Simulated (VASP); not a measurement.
# K8Mg8NF24 (a cell with a defect) in VASP: single point with PBEsol

Aim: the single point of K8Mg8NF24 (a cell with a defect) with PBEsol.

Program: VASP 6.6.1. These are calculated values, not measurements. Logs are shortened: lines on timing, memory, paths and dates and some standing lists are left out, and cuts for length are marked.

## 1. The cell of the first run

The cell holds a defect, 41 atoms: a = 7.983 Å, b = 7.983 Å, c = 7.983 Å, α = 90.00°, β = 90.00°, γ = 90.00°.

## 2. Single point, PBEsol

File INCAR:

```
PREC = Accurate ; ENCUT = 520
EDIFF = 1E-6 ; ISMEAR = -1
SIGMA = 0.05 ; LREAL = Auto
LASPH = True ; NELM = 120
ALGO = Normal ; ISIF = 2
LWAVE = False ; LCHARG = False
GGA = PS ; NBANDS = 156
NELECT = 262.0 ; ISYM = -1
GGA_COMPAT = False
```

File KPOINTS:

```
explicit points
1
Reciprocal
  0.25000000   0.25000000   0.25000000 1
```

File POSCAR:

```
K8Mg8NF24
1.0
    7.9825440000      0.0000000000      0.0000000000
    0.0000000000      7.9825440000      0.0000000000
    0.0000000000      0.0000000000      7.9825440000
K Mg F N
8 8 24 1
Direct
    0.9932370000      0.9996580000      0.0111070000
    0.0069550000      0.9996350000      0.5120210000
    0.9850980000      0.4996950000      0.0141390000
    0.0069180000      0.4995840000      0.5046060000
    0.4959260000      0.9996690000      0.0129290000
    0.4946130000      0.9995350000      0.5094290000
    0.5483390000      0.4994880000      0.0026000000
    0.4879700000      0.4995020000      0.4996340000
    0.2462330000      0.2472090000      0.2600840000
    0.2501330000      0.2484780000      0.7652900000
    0.2461960000      0.7518880000      0.2600660000
    0.2501170000      0.7508900000      0.7652900000
    0.7482790000      0.2454880000      0.2618640000
    0.7509550000      0.2484830000      0.7565190000
    0.7482720000      0.7536540000      0.2618490000
    0.7509340000      0.7507480000      0.7565170000
    0.2401170000      0.2041860000      0.0077460000
    0.2525320000      0.2451490000      0.5175080000
    0.2401120000      0.7955000000      0.0077070000
    0.2525480000      0.7542160000      0.5175050000
    0.7556280000      0.2481260000      0.0080810000
    0.7442030000      0.2490810000      0.5102560000
    0.7556040000      0.7510440000      0.0080600000
    0.7442290000      0.7500950000      0.5102410000
    0.9907840000      0.2205300000      0.2644960000
    0.9983370000      0.2473760000      0.7575180000
    0.9908530000      0.7786450000      0.2644860000
    0.9983320000      0.7519280000      0.7574630000
    0.5030750000      0.2476320000      0.2524990000
    0.5024300000      0.2540390000      0.7669500000
    0.5030190000      0.7514830000      0.2525450000
    0.5023730000      0.7452620000      0.7669860000
    0.2592120000      0.9996130000      0.2794830000
    0.2555490000      0.9997100000      0.7451880000
    0.2730580000      0.5001660000      0.0791160000
    0.2464040000      0.4996560000      0.7560810000
    0.7338780000      0.9995420000      0.2599910000
    0.7471430000      0.9996150000      0.7578230000
    0.7564780000      0.4995890000      0.2612960000
    0.7570470000      0.4996240000      0.7546260000
    0.2270700000      0.4994930000      0.2696000000
```

Potentials or basis: VASP PAW PBE potentials, release 64 (K_sv, Mg, F, N).

The run is started by

```
cat potpaw_PBE.64/K_sv/POTCAR potpaw_PBE.64/Mg/POTCAR potpaw_PBE.64/F/POTCAR potpaw_PBE.64/N/POTCAR > POTCAR
mpirun -np 1 vasp_std > vasp.out
```

OUTCAR:

```text
PREC = Accurate
   ENCUT = 520
   EDIFF = 1E-6
   ISMEAR = -1
   LREAL = Auto
   LASPH = True
   NELM = 120
   ISIF = 2
   GGA = PS
   NELECT = 262.0
   ISYM = -1

 ion  position               nearest neighbor table
   1  0.993  1.000  0.011-  19 2.56  17 2.56  25 2.68  27 2.68  21 2.74  23 2.75  38 2.82  26 2.83
                            28 2.83  13 3.42  15 3.42  14 3.44  16 3.44   9 3.45  11 3.46  12 3.46
   2  0.007  1.000  0.512-  25 2.65  27 2.65  34 2.72  33 2.74  20 2.77  18 2.77  28 2.78  26 2.78
                            38 2.86   9 3.41  11 3.41  12 3.43  10 3.44  14 3.45  16 3.45  13 3.48
   3  0.985  0.500  0.014-  35 2.36  39 2.69  23 2.72  21 2.72  40 2.76  15 3.40  13 3.41  16 3.43
                            14 3.43   7 3.49  11 3.50   9 3.50  12 3.53  10 3.53
   4  0.007  0.500  0.505-  41 2.57  36 2.77  39 2.79  40 2.82  18 2.82  20 2.83  26 2.85  28 2.85
                            11 3.39   9 3.39  10 3.48  12 3.48  15 3.48  13 3.48  14 3.50  16 3.50
   5  0.496  1.000  0.013-  19 2.61  17 2.61  37 2.74  29 2.75  31 2.75  30 2.83  32 2.83  33 2.85
                            38 2.86  12 3.42  10 3.42   9 3.43  11 3.43  13 3.44  15 3.44  14 3.50
   6  0.495  1.000  0.509-  33 2.63  34 2.68  20 2.75  18 2.75  37 2.76  24 2.82  22 2.82  38 2.83
                            31 2.85  29 2.85   9 3.44  11 3.44  15 3.44  13 3.44  12 3.45  10 3.45
   7  0.548  0.499  0.003-  35 2.28  40 2.59  21 2.60  23 2.60  39 2.65  30 2.74  32 2.74  29 2.86
                            31 2.86  14 3.24  16 3.24  13 3.31  15 3.31   3 3.49  10 3.64  12 3.64
   8  0.488  0.500  0.500-  18 2.77  20 2.77  41 2.78  36 2.81  29 2.82  31 2.82   9 3.38  11 3.38
                            13 3.47  15 3.47  10 3.48  12 3.48  14 3.55  16 3.55
   9  0.246  0.247  0.260-  33 1.99  41 2.02  17 2.04  25 2.05  29 2.05  18 2.06  35 2.49   8 3.38
                             4 3.39   2 3.41   5 3.43   6 3.44   1 3.45   3 3.50
  10  0.250  0.248  0.765-  17 1.97  18 1.98  34 1.99  36 2.01  26 2.01  30 2.01   5 3.42   2 3.44
                             6 3.45   1 3.46   8 3.48   4 3.48   3 3.53   7 3.64
  11  0.246  0.752  0.260-  33 1.99  41 2.02  19 2.04  27 2.05  31 2.05  20 2.06  35 2.48   8 3.38
                             4 3.39   2 3.41   5 3.43   6 3.44   1 3.46   3 3.50
  12  0.250  0.751  0.765-  19 1.97  20 1.98  34 1.99  36 2.01  28 2.01  32 2.01   5 3.42   2 3.43
                             6 3.45   1 3.46   4 3.48   8 3.48   3 3.53   7 3.64
  13  0.748  0.245  0.262-  25 1.95  29 1.96  37 1.97  22 1.98  21 2.03  39 2.03   7 3.31   3 3.41
                             1 3.42   5 3.44   6 3.44   8 3.47   2 3.48   4 3.48
  14  0.751  0.248  0.757-  22 1.97  26 1.97  30 1.99  38 1.99  40 2.01  21 2.01   7 3.24   3 3.43
                             1 3.44   2 3.45   6 3.47   4 3.50   5 3.50   8 3.55
  15  0.748  0.754  0.262-  27 1.95  31 1.96  37 1.97  24 1.98  23 2.03  39 2.03   7 3.31   3 3.40
                             1 3.42   6 3.44   5 3.44   8 3.47   2 3.48   4 3.48
  16  0.751  0.751  0.757-  24 1.97  28 1.97  32 1.99  38 1.99  40 2.01  23 2.01   7 3.24   3 3.43
                             1 3.44   2 3.45   6 3.47   4 3.50   5 3.50   8 3.55
  17  0.240  0.204  0.008-  10 1.97   9 2.04   1 2.56   5 2.61
  18  0.253  0.245  0.518-  10 1.98   9 2.06   6 2.75   8 2.77   2 2.77   4 2.82
  19  0.240  0.795  0.008-  12 1.97  11 2.04   1 2.56   5 2.61
  20  0.253  0.754  0.518-  12 1.98  11 2.06   6 2.75   2 2.77   8 2.77   4 2.83
  21  0.756  0.248  0.008-  14 2.01  13 2.03   7 2.60   3 2.72   1 2.74
  22  0.744  0.249  0.510-  14 1.97  13 1.98   6 2.82
  23  0.756  0.751  0.008-  16 2.01  15 2.03   7 2.60   3 2.72   1 2.75
  24  0.744  0.750  0.510-  16 1.97  15 1.98   6 2.82
  25  0.991  0.221  0.264-  13 1.95   9 2.05   2 2.65   1 2.68
  26  0.998  0.247  0.758-  14 1.97  10 2.01   2 2.78   1 2.83   4 2.85
  27  0.991  0.779  0.264-  15 1.95  11 2.05   2 2.65   1 2.68
  28  0.998  0.752  0.757-  16 1.97  12 2.01   2 2.78   1 2.83   4 2.85
  29  0.503  0.248  0.252-  13 1.96   9 2.05   5 2.75   8 2.82   6 2.85   7 2.86
  30  0.502  0.254  0.767-  14 1.99  10 2.01   7 2.74   5 2.83
  31  0.503  0.751  0.253-  15 1.96  11 2.05   5 2.75   8 2.82   6 2.85   7 2.86
  32  0.502  0.745  0.767-  16 1.99  12 2.01   7 2.74   5 2.83
  33  0.259  1.000  0.279-   9 1.99  11 1.99   6 2.63   2 2.74   5 2.85
  34  0.256  1.000  0.745-  10 1.99  12 1.99   6 2.68   2 2.72
  35  0.273  0.500  0.079-  41 1.56   7 2.28   3 2.36  11 2.48   9 2.49
  36  0.246  0.500  0.756-  10 2.01  12 2.01   4 2.77   8 2.81
  37  0.734  1.000  0.260-  15 1.97  13 1.97   5 2.74   6 2.76
  38  0.747  1.000  0.758-  16 1.99  14 1.99   1 2.82   6 2.83   2 2.86   5 2.86
  39  0.756  0.500  0.261-  15 2.03  13 2.03   7 2.65   3 2.69   4 2.79
  40  0.757  0.500  0.755-  16 2.01  14 2.01   7 2.59   3 2.76   4 2.82
  41  0.227  0.499  0.270-  35 1.56   9 2.02  11 2.02   4 2.57   8 2.78

IMPORTANT INFORMATION: All symmetrisations will be switched off!
NOSYMM: (Re-)initialisation of all symmetry stuff for point group C_1.

----------------------------------------------------------------------------------------

                                     Primitive cell

  volume of cell :     508.6558

  direct lattice vectors                    reciprocal lattice vectors
     7.982544000  0.000000000  0.000000000     0.125273346  0.000000000  0.000000000
     0.000000000  7.982544000  0.000000000     0.000000000  0.125273346  0.000000000
     0.000000000  0.000000000  7.982544000     0.000000000  0.000000000  0.125273346

  length of vectors
     7.982544000  7.982544000  7.982544000     0.125273346  0.125273346  0.125273346

  position of ions in fractional coordinates (direct lattice)
     0.993237000  0.999658000  0.011107000
     0.006955000  0.999635000  0.512021000
     0.985098000  0.499695000  0.014139000
     0.006918000  0.499584000  0.504606000
     0.495926000  0.999669000  0.012929000
     0.494613000  0.999535000  0.509429000
[... 33 lines left out ...]
     0.757047000  0.499624000  0.754626000
     0.227070000  0.499493000  0.269600000

  ion indices of the primitive-cell ions
   primitive index   ion index
                 1           1
                 2           2
                 3           3
                 4           4
                 5           5
                 6           6
[... 33 lines left out ...]
                40          40
                41          41

----------------------------------------------------------------------------------------

 KPOINTS: explicit points

Read explicit list of k-points.

 Found      1 k-points:

 Following reciprocal coordinates:
            Coordinates               Weight
  0.250000  0.250000  0.250000      1.000000
   k-points           NKPTS =      1   k-points in BZ     NKDIM =      1   number of bands    NBANDS=    156
   number of dos      NEDOS =    301   number of ions     NIONS =     41
   total plane-waves  NPLWV = 216000
   dimension x,y,z NGX =    60 NGY =   60 NGZ =   60
   dimension x,y,z NGXF=   120 NGYF=  120 NGZF=  120
   ions per type =               8   8  24   1
   NGX,Y,Z   is equivalent  to a cutoff of  12.50, 12.50, 12.50 a.u.
   NGXF,Y,Z  is equivalent  to a cutoff of  24.99, 24.99, 24.99 a.u.
 SYSTEM =  unknown system
   PREC   = accura    normal or accurate (medium, high low for compatibility)
   ISTART =      0    job   : 0-new  1-cont  2-samecut
   ICHARG =      2    charge: 1-file 2-atom 10-const
   ISPIN  =      1    spin polarized calculation?
   LNONCOLLINEAR =      F non collinear calculations
   LSORBIT =      F    spin-orbit coupling
   LASPH  =      T    aspherical Exc in radial PAW
   ENCUT  =  520.0 eV  38.22 Ry    6.18 a.u.  14.84 14.84 14.84*2*pi/ulx,y,z
   NELM   =    120;   NELMIN=  2; NELMDL= -5     # of ELM steps
   EDIFF  = 0.1E-05   stopping-criterion for ELM
   LREAL  =      T    real-space projection
   EDIFFG = 0.1E-04   stopping-criterion for IOM
   NSW    =      0    number of steps for IOM
   IBRION =     -1    ionic relax: 0-MD 1-quasi-New 2-CG
   NFREE  =      0    steps in history (QN), initial steepest desc. (CG)
   ISIF   =      2    stress and relaxation
   ISYM   =     -1    0-nonsym 1-usesym 2-fastsym
   POTIM  = 0.5000    time-step for ionic-motion
   TEBEG  =    0.0;   TEEND  =   0.0 temperature during run
   PSTRESS=    0.0 pullay stress
   NELECT =     262.0000    total number of electrons
   NUPDOWN=      -1.0000    fix difference up-down
   EMIN   =  10.00;   EMAX   =-10.00  energy-range for DOS
   EFERMI =   0.00;   METHOD = LEGACY
   ISMEAR =    -1;   SIGMA  =   0.05  broadening in eV -4-tet -1-fermi 0-gaus
   EFERMI_NEDOS =   21; number of points for ismear=-14 and -15
   IALGO  =     38    algorithm
   IMIX   =      4    mixing-type and parameters
     AMIX     =   0.40;   BMIX     =  1.00
     AMIX_MAG =   1.60;   BMIX_MAG =  1.00
  volume/ion in A,a.u.               =      12.41        83.72
  Fermi-wavevector in a.u.,A,eV,Ry     =   1.312302  2.479892 23.431106  1.722138
  Thomas-Fermi vector in A             =   2.442704
   LORBIT       =      0    0 simple, 1 ext, 2 COOP (PROOUT), +10 PAW based schemes
   GGA     = PS    functional components
   LHFCALC =     F    Hartree Fock is set to
   AEXX    =    0.0000 exact exchange contribution
   IVDW    =     0    specifies the selected vdW correction
   LEPSILON=     F    determine dielectric tensor
   LRPA    =     F    only Hartree local field effects (RPA)
 non-spin polarized calculation
  energy-cutoff  :      520.00
  volume of cell :      508.66
 maximum number of plane-waves:     13679
 NGX is ok and might be reduce to    60

 number of electron     261.9999924 magnetization

 Free energy of the ion-electron system (eV)
  ---------------------------------------------------
  ext. energy  EPLUGINS =         0.00000000
  ---------------------------------------------------
  free energy    TOTEN  =      -201.58670945 eV

  energy without entropy =     -201.58670945  energy(sigma->0) =     -201.58670945

 E-fermi :   4.0749     XC(G=0): -10.0755

 val. band max:        2.7813195163   @ k =   0.2500   0.2500   0.2500
 cond. band min:       5.6919817146   @ k =   0.2500   0.2500   0.2500
 fundamental gap:      2.9106621983
 Fermi energy:         4.0748741572

 k-point     1 :       0.2500    0.2500    0.2500
  band No.  band energies     occupation
      1     -27.1222      2.00000
      2     -27.0787      2.00000
      3     -27.0451      2.00000
      4     -27.0244      2.00000
      5     -27.0019      2.00000
      6     -26.9740      2.00000
[... 135 lines left out ...]
    142       9.0447      0.00000
    143       9.1722      0.00000
 [bands above 143 left out]

------------------------ aborting loop because EDIFF is reached ----------------------------------------

  FORCE on cell =-STRESS in cart. coord.  units (eV):
  Direction    XX          YY          ZZ          XY          YZ          ZX
  --------------------------------------------------------------------------------------
  -------------------------------------------------------------------------------------
  Total       13.2010358     14.2959180      9.9121913     -0.2132342     -0.1846261     -1.0685345
  in kB       41.5809711     45.0296601     31.2216818     -0.6716506     -0.5815403     -3.3656980
  external PRESSURE =      39.2774377 kB  Pullay stress =       0.0000000 kB

 VOLUME and BASIS-vectors are now :
 -----------------------------------------------------------------------------
  energy-cutoff  :      520.00
  volume of cell :      508.66
      direct lattice vectors                 reciprocal lattice vectors
     7.982544000  0.000000000  0.000000000     0.125273346  0.000000000  0.000000000
     0.000000000  7.982544000  0.000000000     0.000000000  0.125273346  0.000000000
     0.000000000  0.000000000  7.982544000     0.000000000  0.000000000  0.125273346

 POSITION                                       TOTAL-FORCE (eV/Angst)
 -----------------------------------------------------------------------------------
      7.92856      7.97981      0.08866        -0.007377      0.001097     -0.006815
      0.05552      7.97963      4.08723        -0.011048     -0.001177      0.003273
      7.86359      3.98884      0.11287        -0.014005     -0.000699     -0.015968
      0.05522      3.98795      4.02804        -0.007847     -0.000829      0.006198
      3.95875      7.97990      0.10321         0.006395     -0.000823     -0.011948
      3.94827      7.97883      4.06654         0.009842     -0.001023      0.005210
[... 33 lines left out ...]
      6.04316      3.98827      6.02384        -0.000146     -0.001487     -0.008757
      1.81260      3.98722      2.15209        -0.019853     -0.000324      0.094000
 -----------------------------------------------------------------------------------
    total drift:                                0.010731     -0.007667      0.005002

  FREE ENERGIE OF THE ION-ELECTRON SYSTEM (eV)
  ---------------------------------------------------
  free  energy   TOTEN  =      -201.5867094464 eV

  energy  without entropy=     -201.5867094463  energy(sigma->0) =     -201.58670945
```

Wall time 91 s (1 thread of Intel Xeon 6975P-C (Granite Rapids), shared host); peak memory 0.51 GiB.

Results:

```
Free energy   : -201.5867 eV
Largest force : 0.096 eV/Å
```

Forces on the atoms (eV/Å):
```
K   -0.007  0.001 -0.007
K   -0.011 -0.001  0.003
K   -0.014 -0.001 -0.016
K   -0.008 -0.001  0.006
K    0.006 -0.001 -0.012
K    0.010 -0.001  0.005
K    0.009 -0.002 -0.004
K    0.009  0.000  0.007
Mg   0.002 -0.014  0.000
Mg  -0.001 -0.002  0.001
Mg   0.001  0.012  0.000
Mg  -0.001  0.004  0.001
Mg   0.001 -0.003  0.003
Mg   0.000 -0.002 -0.003
Mg   0.000  0.004  0.003
Mg   0.001  0.002 -0.003
F    0.003  0.017 -0.001
F    0.000  0.002  0.002
F    0.002 -0.014 -0.001
F   -0.001  0.001  0.003
F   -0.004 -0.007  0.000
F    0.005  0.001  0.001
F   -0.002  0.008  0.001
F    0.007 -0.002  0.002
F    0.000  0.013 -0.002
F    0.004  0.003  0.003
F    0.000 -0.011 -0.003
F    0.003 -0.003  0.004
F    0.000 -0.003  0.004
F    0.000 -0.001 -0.004
F   -0.001  0.002  0.003
F   -0.001  0.003 -0.003
F   -0.006  0.000 -0.015
F   -0.003  0.002  0.006
F    0.016  0.000 -0.085
F   -0.001 -0.001  0.007
F    0.007  0.001  0.001
F    0.001 -0.001  0.000
F   -0.004  0.001  0.009
F    0.000 -0.001 -0.009
N   -0.020  0.000  0.094
```

Caveat: the cell carries a net charge on a neutralising background, which shifts energy and pressure; the cell is charged against a uniform background, so pressure and absolute levels hang on convention; the PAW data sets were made with another functional, which shifts forces and pressure a little.
